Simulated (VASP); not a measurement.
# MgO in VASP: further runs

MgO is run at these levels: LDA; tasks: single point.

Program: VASP 6.6.1. These are calculated values, not measurements. Logs are shortened: lines on timing, memory, paths and dates and some standing lists are left out, and cuts for length are marked.

### Step 1. The cell of the first run

The cell holds a slab with vacuum, 2 atoms: a = 3.208 Å, b = 3.208 Å, c = 28.000 Å, α = 90.00°, β = 90.00°, γ = 120.00°.

### Step 2. Single point, LDA

INCAR

```
PREC = Accurate ; ENCUT = 520
EDIFF = 1E-6 ; ISMEAR = 0
SIGMA = 0.02 ; LREAL = False
LASPH = True ; NELM = 120
ALGO = Normal ; ISIF = 2
LWAVE = False ; LCHARG = False
LDIPOL = True ; IDIPOL = 3
DIPOL = 0.5 0.5 0.500 ; NBANDS = 11
GGA_COMPAT = False ; NELMDL = -8
```

KPOINTS

```
Automatic mesh
0
Gamma
  9 9 1
```

POSCAR

```
MgO
1.0
    3.2080000000      0.0000000000      0.0000000000
   -1.6040000000      2.7782094953      0.0000000000
    0.0000000000      0.0000000000     28.0000000000
Mg O
1 1
Direct
    0.3333333333      0.6666666667      0.5025535714
    0.6666666667      0.3333333333      0.4974464286
```

Potentials or basis: VASP PAW LDA potentials, release 64 (Mg, O).

On the command line:

```
> cat potpaw_LDA.64/Mg/POTCAR potpaw_LDA.64/O/POTCAR > POTCAR
> mpirun -np 1 vasp_std > vasp.out
```

OUTCAR:

```text
PREC = Accurate
   ENCUT = 520
   EDIFF = 1E-6
   ISMEAR = 0
   LREAL = False
   LASPH = True
   NELM = 120
   ISIF = 2
   NELMDL = -8

 ion  position               nearest neighbor table
   1  0.333  0.667  0.503-   2 1.86   2 1.86   2 1.86
   2  0.667  0.333  0.497-   1 1.86   1 1.86   1 1.86

  LATTYP: Found a hexagonal cell.
 ALAT       =     3.2080000000
 C/A-ratio  =     8.7281795511

  Lattice vectors:

 A1 = (   3.2080000000,   0.0000000000,   0.0000000000)
 A2 = (  -1.6040000000,   2.7782094953,   0.0000000000)
 A3 = (   0.0000000000,   0.0000000000,  28.0000000000)

Analysis of symmetry for initial positions (statically):
=====================================================================
 Subroutine PRICEL returns:
 Original cell was already a primitive cell.

 Routine SETGRP: Setting up the symmetry group for a
 hexagonal supercell.

 Subroutine GETGRP returns: Found  6 space group operations
 (whereof  6 operations were pure point group operations)
 out of a pool of 24 trial point group operations.

The static configuration has the point symmetry C_3v.

Analysis of symmetry for dynamics (positions and initial velocities):
=====================================================================
 Subroutine PRICEL returns:
 Original cell was already a primitive cell.

 Routine SETGRP: Setting up the symmetry group for a
 hexagonal supercell.

 Subroutine GETGRP returns: Found  6 space group operations
 (whereof  6 operations were pure point group operations)
 out of a pool of 24 trial point group operations.

The dynamic configuration has the point symmetry C_3v.

 Subroutine INISYM returns: Found  6 space group operations
 (whereof  6 operations are pure point group operations),
 and found     1 'primitive' translations

----------------------------------------------------------------------------------------

                                     Primitive cell

  volume of cell :     249.5499

  direct lattice vectors                    reciprocal lattice vectors
     3.208000000  0.000000000  0.000000000     0.311720698  0.179972029  0.000000000
    -1.604000000  2.778209495  0.000000000     0.000000000  0.359944058  0.000000000
     0.000000000  0.000000000 28.000000000     0.000000000  0.000000000  0.035714286

  length of vectors
     3.208000000  3.208000000 28.000000000     0.359944058  0.359944058  0.035714286

  position of ions in fractional coordinates (direct lattice)
     0.333333333  0.666666667  0.502553571
     0.666666667  0.333333333  0.497446429

  ion indices of the primitive-cell ions
   primitive index   ion index
                 1           1
                 2           2

----------------------------------------------------------------------------------------

 KPOINTS: Automatic mesh

Automatic generation of k-mesh.
 Grid dimensions read from file:
 generate k-points for:    9    9    1

 Generating k-lattice:

  Cartesian coordinates                     Fractional coordinates (reciprocal lattice)
     0.034635633  0.019996892  0.000000000     0.111111111  0.000000000  0.000000000
     0.000000000  0.039993784  0.000000000     0.000000000  0.111111111  0.000000000
     0.000000000  0.000000000  0.035714286     0.000000000  0.000000000  1.000000000

  Length of vectors
     0.039993784  0.039993784  0.035714286

  Shift w.r.t. Gamma in fractional coordinates (k-lattice)
     0.000000000  0.000000000  0.000000000

 Subroutine IBZKPT returns following result:
 ===========================================

 Found     12 irreducible k-points:

 Following reciprocal coordinates:
            Coordinates               Weight
  0.000000  0.000000  0.000000      1.000000
  0.111111  0.000000  0.000000      6.000000
  0.222222  0.000000  0.000000      6.000000
  0.333333  0.000000  0.000000      6.000000
  0.444444  0.000000  0.000000      6.000000
  0.111111  0.111111  0.000000      6.000000
  0.222222  0.111111  0.000000     12.000000
  0.333333  0.111111  0.000000     12.000000
  0.444444  0.111111  0.000000      6.000000
  0.222222  0.222222  0.000000      6.000000
  0.333333  0.222222  0.000000     12.000000
  0.333333  0.333333  0.000000      2.000000
   k-points           NKPTS =     12   k-points in BZ     NKDIM =     12   number of bands    NBANDS=     11
   number of dos      NEDOS =    301   number of ions     NIONS =      2
   total plane-waves  NPLWV = 120960
   dimension x,y,z NGX =    24 NGY =   24 NGZ =  210
   dimension x,y,z NGXF=    48 NGYF=   48 NGZF=  420
   ions per type =               1   1
   NGX,Y,Z   is equivalent  to a cutoff of  12.44, 12.44, 12.47 a.u.
   NGXF,Y,Z  is equivalent  to a cutoff of  24.87, 24.87, 24.94 a.u.
 SYSTEM =  unknown system
   PREC   = accura    normal or accurate (medium, high low for compatibility)
   ISTART =      0    job   : 0-new  1-cont  2-samecut
   ICHARG =      2    charge: 1-file 2-atom 10-const
   ISPIN  =      1    spin polarized calculation?
   LNONCOLLINEAR =      F non collinear calculations
   LSORBIT =      F    spin-orbit coupling
   LASPH  =      T    aspherical Exc in radial PAW
   ENCUT  =  520.0 eV  38.22 Ry    6.18 a.u.   5.96  5.96 52.06*2*pi/ulx,y,z
   NELM   =    120;   NELMIN=  2; NELMDL= -8     # of ELM steps
   EDIFF  = 0.1E-05   stopping-criterion for ELM
   LREAL  =      F    real-space projection
   EDIFFG = 0.1E-04   stopping-criterion for IOM
   NSW    =      0    number of steps for IOM
   IBRION =     -1    ionic relax: 0-MD 1-quasi-New 2-CG
   NFREE  =      0    steps in history (QN), initial steepest desc. (CG)
   ISIF   =      2    stress and relaxation
   ISYM   =      2    0-nonsym 1-usesym 2-fastsym
   POTIM  = 0.5000    time-step for ionic-motion
   TEBEG  =    0.0;   TEEND  =   0.0 temperature during run
   PSTRESS=    0.0 pullay stress
   NELECT =       8.0000    total number of electrons
   NUPDOWN=      -1.0000    fix difference up-down
   EMIN   =  10.00;   EMAX   =-10.00  energy-range for DOS
   EFERMI =   0.00;   METHOD = LEGACY
   ISMEAR =     0;   SIGMA  =   0.02  broadening in eV -4-tet -1-fermi 0-gaus
   EFERMI_NEDOS =   21; number of points for ismear=-14 and -15
   IALGO  =     38    algorithm
   IMIX   =      4    mixing-type and parameters
     AMIX     =   0.40;   BMIX     =  1.00
     AMIX_MAG =   1.60;   BMIX_MAG =  1.00
  volume/ion in A,a.u.               =     124.77       842.02
  Fermi-wavevector in a.u.,A,eV,Ry     =   0.520059  0.982768  3.679846  0.270461
  Thomas-Fermi vector in A             =   1.537730
   LORBIT       =      0    0 simple, 1 ext, 2 COOP (PROOUT), +10 PAW based schemes
   GGA     = CA    functional components
   LHFCALC =     F    Hartree Fock is set to
   AEXX    =    0.0000 exact exchange contribution
   IVDW    =     0    specifies the selected vdW correction
   LEPSILON=     F    determine dielectric tensor
   LRPA    =     F    only Hartree local field effects (RPA)
 non-spin polarized calculation
 Gauss-broadening in eV      SIGMA  =   0.02
  energy-cutoff  :      520.00
  volume of cell :      249.55
 maximum number of plane-waves:      6780
 NGX is ok and might be reduce to    24
   NGX = 11   NGY = 11   NGZ =105

 number of electron       7.9999998 magnetization

 dipolmoment           0.000000      0.000000     -0.071385 electrons x Angstroem

 Free energy of the ion-electron system (eV)
  ---------------------------------------------------
  ext. energy  EPLUGINS =         0.00000000
  ---------------------------------------------------
  free energy    TOTEN  =       -11.98572437 eV

  energy without entropy =      -11.98572437  energy(sigma->0) =      -11.98572437

 E-fermi :  -5.2780     XC(G=0):  -1.4465

 val. band max:       -5.3845317647   @ k =   0.3333   0.3333   0.0000
 cond. band min:      -2.0511001967   @ k =   0.0000   0.0000   0.0000
 fundamental gap:      3.3334315681
 Fermi energy:        -5.2780344102

 k-point     1 :       0.0000    0.0000    0.0000
  band No.  band energies     occupation
      1     -20.5025      2.00000
      2      -6.4786      2.00000
      3      -5.6363      2.00000
      4      -5.6363      2.00000
      5      -2.0511      0.00000
      6      -0.1109      0.00000
      7       0.2237      0.00000
      8       0.7859      0.00000
      9       1.3003      0.00000
     10       1.8311      0.00000
     11       2.0222      0.00000

 k-point     2 :       0.1111    0.0000    0.0000
  band No.  band energies     occupation
      1     -20.4455      2.00000
      2      -6.3844      2.00000
      3      -5.9772      2.00000
      4      -5.6639      2.00000
      5      -1.7141      0.00000
      6       0.1445      0.00000
      7       0.4608      0.00000
      8       0.9955      0.00000
      9       1.5459      0.00000
     10       2.0513      0.00000
     11       2.2787      0.00000

 k-point     3 :       0.2222    0.0000    0.0000
  band No.  band energies     occupation
      1     -20.2976      2.00000
      2      -6.7089      2.00000
      3      -6.1001      2.00000
      4      -5.7323      2.00000
      5      -0.9111      0.00000
      6       0.8816      0.00000
      7       1.1379      0.00000
      8       1.6251      0.00000
      9       2.2729      0.00000
     10       2.7101      0.00000
     11       3.0265      0.00000
[... 99 lines left out ...]
 k-point    11 :       0.3333    0.2222    0.0000
  band No.  band energies     occupation
      1     -19.9560      2.00000
      2      -7.4367      2.00000
      3      -6.4985      2.00000
      4      -5.4451      2.00000
      5       2.0197      0.00000
      6       3.4852      0.00000
      7       4.0622      0.00000
      8       4.5289      0.00000
      9       4.9434      0.00000
     10       5.4814      0.00000
     11       5.7714      0.00000

 k-point    12 :       0.3333    0.3333    0.0000
  band No.  band energies     occupation
      1     -19.9254      2.00000
      2      -7.1308      2.00000
      3      -6.9636      2.00000
      4      -5.3845      2.00000
      5       2.9844      0.00000
      6       3.3381      0.00000
      7       4.6697      0.00000
      8       5.0083      0.00000
      9       5.0230      0.00000
     10       6.4157      0.00000
     11       6.5272      0.00000

------------------------ aborting loop because EDIFF is reached ----------------------------------------

 vacuum level on the upper side and lower side of the slab       (xc-potential included)        -0.720         0.703

  FORCE on cell =-STRESS in cart. coord.  units (eV):
  Direction    XX          YY          ZZ          XY          YZ          ZX
  --------------------------------------------------------------------------------------
  -------------------------------------------------------------------------------------
  Total        0.8402081      0.8402081     -0.1194225      0.0000000      0.0000000      0.0000000
  in kB        5.3943619      5.3943619     -0.7667242      0.0000000      0.0000000      0.0000000
  external PRESSURE =       3.3406665 kB  Pullay stress =       0.0000000 kB

 VOLUME and BASIS-vectors are now :
 -----------------------------------------------------------------------------
  energy-cutoff  :      520.00
  volume of cell :      249.55
      direct lattice vectors                 reciprocal lattice vectors
     3.208000000  0.000000000  0.000000000     0.311720698  0.179972029  0.000000000
    -1.604000000  2.778209495  0.000000000     0.000000000  0.359944058  0.000000000
     0.000000000  0.000000000 28.000000000     0.000000000  0.000000000  0.035714286

 POSITION                                       TOTAL-FORCE (eV/Angst)
 -----------------------------------------------------------------------------------
     -0.00000      1.85214     14.07150        -0.000000      0.000000     -0.701785
      1.60400      0.92607     13.92850         0.000000     -0.000000      0.701785
 -----------------------------------------------------------------------------------
    total drift:                               -0.000000      0.000000     -0.000217

  FREE ENERGIE OF THE ION-ELECTRON SYSTEM (eV)
  ---------------------------------------------------
  free  energy   TOTEN  =       -11.9857243702 eV

  energy  without entropy=      -11.9857243702  energy(sigma->0) =      -11.98572437

 vacuum level on the upper side and lower side of the slab        -0.115         1.336
```

It took 44 s on 1 thread of Intel Xeon Platinum 8175M at 2.50GHz (Skylake/Cascade Lake), shared host; peak memory 0.26 GiB.

Results:

* Free energy: -11.9857 eV
* Largest force: 0.702 eV/Å
* Band gap on the k mesh: 3.33 eV, indirect (least direct gap 3.59 eV)

Forces in eV/Å, atoms in the order of the input:
```
Mg   0.000  0.000 -0.702
O    0.000  0.000  0.702
```

Levels at points of the mesh, in eV from the valence-band top:
```csv
k point,band 2,band 3,band 4,band 5,band 6,band 7
"(0.00, 0.00, 0.00)",-1.09,-0.25,-0.25,3.33,5.27,5.61
```

### Step 3. Single point, LDA

This run uses another cell than the first one, of 115.24 Å³/atom, 0.924 times its volume.

INCAR

```
SYSTEM = MgO
ALGO = Normal
DIPOL = 0.5 0.5 0.500
EDIFF = 1E-6
ENCUT = 520
GGA_COMPAT = .FALSE.
IDIPOL = 3
ISIF = 2
ISMEAR = 0
LASPH = .TRUE.
LCHARG = .FALSE.
LDIPOL = .TRUE.
LREAL = .FALSE.
LWAVE = .FALSE.
NBANDS = 11
NELM = 120
NELMDL = -8
PREC = Accurate
SIGMA = 0.02
```

KPOINTS

```
k-points
0
G
  9 9 1
  0 0 0
```

POSCAR

```
MgO
1.0
    3.0830000000      0.0000000000      0.0000000000
   -1.5415000000      2.6699563199      0.0000000000
    0.0000000000      0.0000000000     28.0000000000
Mg O
1 1
Direct
    0.3333333333      0.6666666667      0.5051071429
    0.6666666667      0.3333333333      0.4948928571
```

Potentials or basis: VASP PAW LDA potentials, release 64 (Mg, O).

On the command line:

```
> cat potpaw_LDA.64/Mg/POTCAR potpaw_LDA.64/O/POTCAR > POTCAR
> mpirun -np 1 vasp_std > vasp.out
```

It took 19 s on 1 thread of Intel Xeon 6975P-C (Granite Rapids), shared host; peak memory 0.26 GiB.

The run converged. Its results:

```
Free energy            : -11.6586 eV
Largest force          : 1.081 eV/Å
Band gap on the k mesh : 2.87 eV, indirect (least direct gap 2.91 eV)
```

Forces on the atoms (eV/Å):
```
Mg   0.000  0.000 -1.081
O    0.000  0.000  1.081
```

Levels at points of the mesh, in eV from the valence-band top:
| k point | band 1 | band 2 | band 3 | band 4 | band 5 | band 6 | band 7 | band 8 | band 9 |
| --- | --- | --- | --- | --- | --- | --- | --- | --- | --- |
| (0.00, 0.00, 0.00) | -15.23 | -1.33 | -0.04 | -0.04 | 2.87 | 4.78 | 5.29 | 6.16 | 6.93 |

### Step 4. Single point, LDA

This run uses another cell than the first one, of 115.24 Å³/atom, 0.924 times its volume.

INCAR

```
PREC = Accurate ; ENCUT = 520
EDIFF = 1E-6 ; ISMEAR = 0
SIGMA = 0.02 ; LREAL = F
LASPH = T ; NELM = 120
ALGO = Normal ; ISIF = 2
LWAVE = F ; LCHARG = T
LDIPOL = T ; IDIPOL = 3
DIPOL = 0.5 0.5 0.500 ; LELF = T
LVHAR = T ; LVACPOTAV = T
NBANDS = 11 ; GGA_COMPAT = F
NELMDL = -8
```

KPOINTS

```
Automatic mesh
0
Gamma
  9 9 1
```

POSCAR

```
MgO
1.0
    3.0830000000      0.0000000000      0.0000000000
   -1.5415000000      2.6699563199      0.0000000000
    0.0000000000      0.0000000000     28.0000000000
Mg O
1 1
Direct
    0.3333333333      0.6666666667      0.5101964286
    0.6666666667      0.3333333333      0.4898035714
```

On the command line:

```
> cat potpaw_LDA.64/Mg/POTCAR potpaw_LDA.64/O/POTCAR > POTCAR
> mpirun -np 1 vasp_std > vasp.out
```

Wall time 23 s (1 thread of Intel Xeon 6975P-C (Granite Rapids), shared host); peak memory 0.26 GiB.

It converged, with:

```
Free energy            : -11.1601 eV
Largest force          : 2.476 eV/Å
Band gap on the k mesh : 1.42 eV, direct
```

Forces in eV/Å, atoms in the order of the input:
```
Mg   0.000  0.000 -2.476
O    0.000  0.000  2.476
```

Levels at points of the mesh, in eV from the valence-band top:
```csv
k point,band 2,band 3,band 4,band 5,band 6,band 7
"(0.00, 0.00, 0.00)",-1.97,0.00,0.00,1.42,3.62,4.17
```

### Step 5. Single point, LDA

This run uses another cell than the first one, of 115.24 Å³/atom, 0.924 times its volume.

INCAR

```
PREC = Accurate ; ENCUT = 520
EDIFF = 1E-6 ; ISMEAR = 0
SIGMA = 0.02 ; LREAL = False
LASPH = True ; NELM = 120
ALGO = Normal ; ISIF = 2
LWAVE = False ; LCHARG = False
LDIPOL = True ; IDIPOL = 3
DIPOL = 0.5 0.5 0.500 ; NBANDS = 11
GGA_COMPAT = False ; NELMDL = -8
```

KPOINTS is that of step 4.

POSCAR

```
MgO
1.0
    3.0830000000      0.0000000000      0.0000000000
   -1.5415000000      2.6699563199      0.0000000000
    0.0000000000      0.0000000000     28.0000000000
Mg O
1 1
Direct
    0.3333333333      0.6666666667      0.5153035714
    0.6666666667      0.3333333333      0.4846964286
```

On the command line:

```
> cat potpaw_LDA.64/Mg/POTCAR potpaw_LDA.64/O/POTCAR > POTCAR
> mpirun -np 1 vasp_std > vasp.out
```

Run time: 22 s. Hardware: 1 thread of Intel Xeon 6975P-C (Granite Rapids), shared host; peak memory 0.26 GiB.

It converged, with:

```yaml
Free_energy: -10.2233 eV
Largest_force: 4.062 eV/Å
Band_gap_on_the_k_mesh: 0.20 eV, direct
```

Forces on the atoms (eV/Å):
```
Mg   0.000  0.000 -4.062
O    0.000  0.000  4.062
```

Levels at points of the mesh, in eV from the valence-band top:
```
           k point  band 2  band 3  band 4  band 5  band 6  band 7
(0.00, 0.00, 0.00)   -2.94    0.00    0.00    0.20    2.69    3.27
```

### Step 6. Single point, LDA

This run uses another cell than the first one, of 115.24 Å³/atom, 0.924 times its volume.

INCAR

```
SYSTEM = MgO
  PREC = Accurate
  ENCUT = 520
  EDIFF = 1E-6
  ISMEAR = 0
  SIGMA = 0.02
  LREAL = .FALSE.
  LASPH = .TRUE.
  NELM = 120
  ALGO = Normal
  ISIF = 2
  LWAVE = .FALSE.
  LCHARG = .FALSE.
  LDIPOL = .TRUE.
  IDIPOL = 3
  DIPOL = 0.5 0.5 0.500
  GGA = CA
  NBANDS = 11
  GGA_COMPAT = .FALSE.
  NELMDL = -8
```

KPOINTS

```
regular mesh
0
G
  9 9 1
  0 0 0
```

POSCAR

```
MgO
1.0
    3.0830000000      0.0000000000      0.0000000000
   -1.5415000000      2.6699563199      0.0000000000
    0.0000000000      0.0000000000     28.0000000000
Mg O
1 1
Direct
    0.3333333333      0.6666666667      0.5025535714
    0.6666666667      0.3333333333      0.4974464286
```

Potentials or basis: VASP PAW LDA potentials, release 64 (Mg, O).

On the command line:

```
> cat potpaw_LDA.64/Mg/POTCAR potpaw_LDA.64/O/POTCAR > POTCAR
> mpirun -np 1 vasp_std > vasp.out
```

Wall time 19 s (1 thread of Intel Xeon 6975P-C (Granite Rapids), shared host); peak memory 0.26 GiB.

Results (log left out):

| Item | Value |
| --- | --- |
| Free energy | -11.7717 eV |
| Largest force | 0.513 eV/Å |
| Band gap on the k mesh | 3.53 eV, indirect (least direct gap 3.66 eV) |

Forces in eV/Å, atoms in the order of the input:
```
Mg   0.000  0.000 -0.513
O    0.000  0.000  0.513
```

Levels at points of the mesh, in eV from the valence-band top:
```tsv
k point	band 1	band 2	band 3	band 4	band 5	band 6	band 7	band 8
(0.00, 0.00, 0.00)	-15.26	-1.23	-0.13	-0.13	3.53	5.38	5.73	6.28
```
